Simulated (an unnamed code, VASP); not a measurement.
**NbC2: VASP beside the unnamed code**

```
Nb C
1.0
     3.84837    0.00000    0.00000
    -1.92419    3.33279    0.00000
     0.00000    0.00000    5.69735
Nb C
2 4
Direct
  0.33333 0.66667 0.25000
  0.66667 0.33333 0.75000
  0.33333 0.66667 0.63264
  0.66667 0.33333 0.13264
  0.33333 0.66667 0.86736
  0.66667 0.33333 0.36736
```

Change from the starting cell: species swapped into the MoS2 type (P6_3/mmc, No. 194).

Alike in both runs: functional PBE; k mesh 6 × 6 × 4; occupations gaussian, width 0.1 eV; no spin polarisation.

The unnamed code relaxed the structure, and its values are those at the end. VASP's run is a single point on that final structure, the one shown.

|  | VASP | unnamed code |
| --- | --- | --- |
| version | VASP 6.6.1 | unnamed code |
| potentials or method | VASP PAW PBE potentials, release 64 (Nb_sv, C) | scalar-relativistic, plane waves, PAW |
| plane-wave cutoff (eV) | 520 | 420 |
| valence electrons in the cell | 42 | 42 |

|  | VASP | unnamed code | unnamed code less VASP |
| --- | --- | --- | --- |
| gap on the k mesh at the Fermi level (eV) | none | none | - |
| pressure (GPa) | -0.1 | -0.1 | +0.07 |
| rms of the force components (eV/Å) | 0.052 | 0.005 | -0.0472 |

A gap of «none» marks a metal or a gap that the smearing closes.

How long it took:

|  | VASP | unnamed code |
| --- | --- | --- |
| wall time | not given | 3.8 s |
| run on | 1 core | 1 thread |
| processor | Intel Xeon 6975P-C (Granite Rapids) | AMD EPYC 9R45 (Zen 5) |
| launch command | `mpirun -np 1 vasp_std > vasp.out` | `dft run input.yaml --threads 1 --pin off --max-ram 2560MiB --backend cpu --events-out ev --progress --plain --runs-dir out` |

Each run was timed once on a host shared with other jobs, which can slow it. The unnamed code's time covers its whole relaxation, of 5 steps. The unnamed code was a development build. These times show the scale of the cost.
